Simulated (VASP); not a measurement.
# RbTlS (P-6m2) in VASP: notebook, part 2 of 2

VASP 6.6.1. The steps go on from the part before.

## 3. Single point, PBE

This run uses another cell than the first one, of 35.29 Å³/atom.

The input, INCAR:

```
PREC     = Accurate       # precision mode
ENCUT    = 500            # plane-wave cutoff, eV
EDIFF    = 1E-6           # SCF threshold, eV
ISMEAR   = 0              # smearing method
SIGMA    = 0.15           # smearing width, eV
LREAL    = False          # projectors in reciprocal space
LASPH    = True           # aspherical terms in the spheres
NELM     = 120            # most SCF steps
ALGO     = Normal         # electronic algorithm
ISIF     = 2              # what is computed and relaxed
LWAVE    = False          # write WAVECAR
LCHARG   = False          # write CHGCAR
GGA      = PE             # functional
NBANDS   = 21             # bands
GGA_COMPAT= False
```

The input, KPOINTS:

```
Automatic mesh
0
Gamma
  3 3 3
```

The input, POSCAR:

```
RbTlS
1.0
    5.0741023239      0.0000000000      0.0000000000
   -2.5370511620      4.3943015139      0.0000000000
    0.0000000000      0.0000000000      4.7479190079
Rb Tl S
1 1 1
Direct
    0.3333333333      0.6666666667      0.5000000000
    0.0000000000      0.0000000000      0.0000000000
    0.6666666667      0.3333333333      0.0000000000
```

Potentials or basis: VASP PAW PBE potentials, release 64 (Rb_sv, Tl_d, S).

The run is started by

```console
cat potpaw_PBE.64/Rb_sv/POTCAR potpaw_PBE.64/Tl_d/POTCAR potpaw_PBE.64/S/POTCAR > POTCAR
mpirun -np 1 vasp_std > vasp.out
```

OUTCAR:

```text
PREC = Accurate
   ENCUT = 500
   EDIFF = 1E-6
   ISMEAR = 0
   LREAL = False
   LASPH = True
   NELM = 120
   ISIF = 2
   GGA = PE

 ion  position               nearest neighbor table
   1  0.333  0.667  0.500-   3 3.77   3 3.77   3 3.77   3 3.77   2 3.77   2 3.77   2 3.77   2 3.77
                             2 3.77   2 3.77   3 3.77   3 3.77
   2  0.000  0.000  0.000-   3 2.93   3 2.93   3 2.93   1 3.77   1 3.77   1 3.77   1 3.77   1 3.77
                             1 3.77
   3  0.667  0.333  0.000-   2 2.93   2 2.93   2 2.93   1 3.77   1 3.77   1 3.77   1 3.77   1 3.77
                             1 3.77

  LATTYP: Found a hexagonal cell.
[... 322 lines left out ...]
  --------------------------------------------------------------------------------------
  -------------------------------------------------------------------------------------
  Total        0.4339365      0.4339365      0.1564625     -0.0000000      0.0000000      0.0000000
  in kB        6.5672627      6.5672627      2.3679276     -0.0000000      0.0000000      0.0000000
  external PRESSURE =       5.1674843 kB  Pullay stress =       0.0000000 kB

 VOLUME and BASIS-vectors are now :
 -----------------------------------------------------------------------------
  energy-cutoff  :      500.00
  volume of cell :      105.86
      direct lattice vectors                 reciprocal lattice vectors
     5.074102324  0.000000000  0.000000000     0.197079195  0.113783726  0.000000000
    -2.537051162  4.394301514  0.000000000     0.000000000  0.227567452  0.000000000
     0.000000000  0.000000000  4.747919008     0.000000000  0.000000000  0.210618589

 POSITION                                       TOTAL-FORCE (eV/Angst)
 -----------------------------------------------------------------------------------
     -0.00000      2.92953      2.37396         0.000000      0.000000      0.000000
      0.00000      0.00000      0.00000         0.000000      0.000000      0.000000
      2.53705      1.46477      0.00000        -0.000000      0.000000      0.000000
 -----------------------------------------------------------------------------------
    total drift:                                0.000000     -0.000000     -0.000000

  FREE ENERGIE OF THE ION-ELECTRON SYSTEM (eV)
  ---------------------------------------------------
  free  energy   TOTEN  =        -8.9053805772 eV

  energy  without entropy=       -8.9049599580  energy(sigma->0) =       -8.90517027
```

OSZICAR:

```text
N       E                     dE             d eps       ncg     rms          rms(c)
DAV:   1     0.149139418741E+03    0.14914E+03   -0.12971E+04   252   0.112E+03
DAV:   2     0.185833038051E+00   -0.14895E+03   -0.14444E+03   282   0.242E+02
DAV:   3    -0.985510060220E+01   -0.10041E+02   -0.99850E+01   398   0.530E+01
DAV:   4    -0.100573942832E+02   -0.20229E+00   -0.20207E+00   337   0.711E+00
DAV:   5    -0.100617542050E+02   -0.43599E-02   -0.43599E-02   355   0.849E-01    0.540E+00
DAV:   6    -0.894272299335E+01    0.11190E+01   -0.30925E+00   282   0.673E+00    0.426E+00
DAV:   7    -0.891712597115E+01    0.25597E-01   -0.41066E-01   292   0.261E+00    0.224E+00
DAV:   8    -0.890959442225E+01    0.75315E-02   -0.85668E-02   318   0.215E+00    0.542E-01
DAV:   9    -0.890474034007E+01    0.48541E-02   -0.46996E-02   313   0.971E-01    0.359E-01
DAV:  10    -0.890504023011E+01   -0.29989E-03   -0.30606E-03   292   0.303E-01    0.184E-01
DAV:  11    -0.890537928425E+01   -0.33905E-03   -0.11977E-03   286   0.193E-01    0.662E-02
DAV:  12    -0.890538381056E+01   -0.45263E-05   -0.56181E-05   307   0.508E-02    0.583E-02
DAV:  13    -0.890537985529E+01    0.39553E-05   -0.51392E-05   306   0.528E-02    0.645E-03
DAV:  14    -0.890538057720E+01   -0.72191E-06   -0.38326E-06   302   0.116E-02
   1 F= -.89053806E+01 E0= -.89051703E+01  d E =-.420619E-03
```

Wall time 9.9 s (1 thread of Intel Xeon 6975P-C (Granite Rapids), shared host); peak memory 0.23 GiB.

Results:

```
Free energy            : -8.9054 eV
Pressure               : 0.5 GPa
Band gap on the k mesh : 0.64 eV
```

Levels at points of the mesh, in eV from the valence-band top:
```tsv
k point	band 12	band 13	band 14	band 15	band 16	band 17
(0.00, 0.00, 0.00)	-1.97	-1.97	-1.54	2.67	2.81	2.81
```

Caveat: the k points lie up to 0.48 Å⁻¹ apart; spin-orbit coupling is left out, which moves the levels of the heavy elements; an odd mesh through Γ misses points on the zone boundary, where band edges can lie.

## 4. Single point, PBE

This run uses another cell than the first one, of 35.96 Å³/atom.

The input, INCAR:

```
ALGO     = Normal         # electronic algorithm
EDIFF    = 1E-6           # SCF threshold, eV
ENCUT    = 500            # plane-wave cutoff, eV
GGA      = PE             # functional
GGA_COMPAT= F            
ISIF     = 2              # what is computed and relaxed
ISMEAR   = 0              # smearing method
LASPH    = T              # aspherical terms in the spheres
LCHARG   = T              # write CHGCAR
LELF     = T              # ELF
LREAL    = F              # projectors in reciprocal space
LVHAR    = T            
LWAVE    = F              # write WAVECAR
NBANDS   = 21             # bands
NELM     = 120            # most SCF steps
PREC     = Accurate       # precision mode
SIGMA    = 0.15           # smearing width, eV
```

The input, KPOINTS:

```
k-points
0
Gamma
  3 3 3
```

The input, POSCAR:

```
RbTlS
1.0
    5.1268121372     -0.0000000029      0.0000000000
   -2.5634060661      4.4399495527      0.0000000000
    0.0000000000      0.0000000000      4.7394981331
Rb Tl S
1 1 1
Direct
    0.3333333333      0.6666666667      0.0000000000
    0.6666666667      0.3333333333      0.5000000000
    0.0000000000      0.0000000000      0.5000000000
```

Potentials or basis: VASP PAW PBE potentials, release 64 (Rb_sv, Tl_d, S).

The run is started by

```console
cat potpaw_PBE.64/Rb_sv/POTCAR potpaw_PBE.64/Tl_d/POTCAR potpaw_PBE.64/S/POTCAR > POTCAR
mpirun -np 1 vasp_std > vasp.out
```

OUTCAR:

```text
EDIFF = 1E-6
   ENCUT = 500
   GGA = PE
   ISIF = 2
   ISMEAR = 0
   LASPH = T
   LREAL = F
   NELM = 120
   PREC = Accurate

 ion  position               nearest neighbor table
   1  0.333  0.667  0.000-   2 3.79   2 3.79   2 3.79   2 3.79   3 3.79   3 3.79   3 3.79   3 3.79
                             3 3.79   3 3.79   2 3.79   2 3.79
   2  0.667  0.333  0.500-   3 2.96   3 2.96   3 2.96   1 3.79   1 3.79   1 3.79   1 3.79   1 3.79
                             1 3.79
   3  0.000  0.000  0.500-   2 2.96   2 2.96   2 2.96   1 3.79   1 3.79   1 3.79   1 3.79   1 3.79
[... 324 lines left out ...]
  Direction    XX          YY          ZZ          XY          YZ          ZX
  --------------------------------------------------------------------------------------
  -------------------------------------------------------------------------------------
  Total       -0.0365910     -0.0365910      0.1366270      0.0000000      0.0000000      0.0000000
  in kB       -0.5434098     -0.5434098      2.0290340      0.0000000      0.0000000      0.0000000
  external PRESSURE =       0.3140715 kB  Pullay stress =       0.0000000 kB

 VOLUME and BASIS-vectors are now :
 -----------------------------------------------------------------------------
  energy-cutoff  :      500.00
  volume of cell :      107.88
      direct lattice vectors                 reciprocal lattice vectors
     5.126812137 -0.000000003  0.000000000     0.195052983  0.112613892  0.000000000
    -2.563406066  4.439949553  0.000000000     0.000000000  0.225227784  0.000000000
     0.000000000  0.000000000  4.739498133     0.000000000  0.000000000  0.210992804

 POSITION                                       TOTAL-FORCE (eV/Angst)
 -----------------------------------------------------------------------------------
      0.00000      2.95997      0.00000        -0.000000      0.000000      0.000000
      2.56341      1.47998      2.36975         0.000000     -0.000000      0.000000
      0.00000      0.00000      2.36975         0.000000     -0.000000      0.000000
 -----------------------------------------------------------------------------------
    total drift:                               -0.000000      0.000000      0.000000

  FREE ENERGIE OF THE ION-ELECTRON SYSTEM (eV)
  ---------------------------------------------------
  free  energy   TOTEN  =        -8.9097305914 eV

  energy  without entropy=       -8.9094615853  energy(sigma->0) =       -8.90959609
```

stdout:

```text
POSCAR found type information on POSCAR RbTlS
 POSCAR found :  3 types and       3 ions
 scaLAPACK will be used
 LDA part: xc-table for (Slater+PW92), standard interpolation
 POSCAR, INCAR and KPOINTS ok, starting setup
 FFT: planning ... GRIDC
 FFT: planning ... GRID_SOFT
 FFT: planning ... GRID
 WAVECAR not read
 entering main loop
```

It took 9.8 s on 1 thread of Intel Xeon 6975P-C (Granite Rapids), shared host; peak memory 0.23 GiB.

What came out:

| Item | Value |
| --- | --- |
| Free energy | -8.9097 eV |
| Pressure | 0.0 GPa |
| Band gap on the k mesh | 0.66 eV |

Stress tensor (GPa, compression positive):
```
-0.05  0.00  0.00
 0.00 -0.05  0.00
 0.00  0.00  0.20
```

Levels at points of the mesh, in eV from the valence-band top:
```tsv
k point	band 12	band 13	band 14	band 15	band 16	band 17
(0.00, 0.00, 0.00)	-1.88	-1.88	-1.41	2.78	2.80	2.80
```

Caveat: the k points lie up to 0.47 Å⁻¹ apart; spin-orbit coupling is left out, which moves the levels of the heavy elements; an odd mesh through Γ misses points on the zone boundary, where band edges can lie.

## 5. Overview

```tsv
cell	gap on the mesh (eV)	pressure (GPa)
a = 5.075, b = 5.075, c = 4.925 Å, angles 90.0, 90.0, 120.0°, 3 atoms	0.58	0.2
a = 5.074, b = 5.074, c = 4.748 Å, angles 90.0, 90.0, 120.0°, 3 atoms	0.64	0.5
a = 5.127, b = 5.127, c = 4.739 Å, angles 90.0, 90.0, 120.0°, 3 atoms	0.66	0.0
```

Alike in all rows: task single point; level PBE; potentials or basis VASP PAW PBE potentials, release 64 (Rb_sv, Tl_d, S); no spin polarisation; k mesh 3 × 3 × 3; cutoff (eV) 500; smearing gaussian 0.15 eV.

Caveats: all runs use coarse meshes; spin-orbit coupling is left out, which moves the levels of the heavy elements; an odd mesh through Γ misses points on the zone boundary, where band edges can lie.

Absolute energies hang on the potentials; compare differences alone.
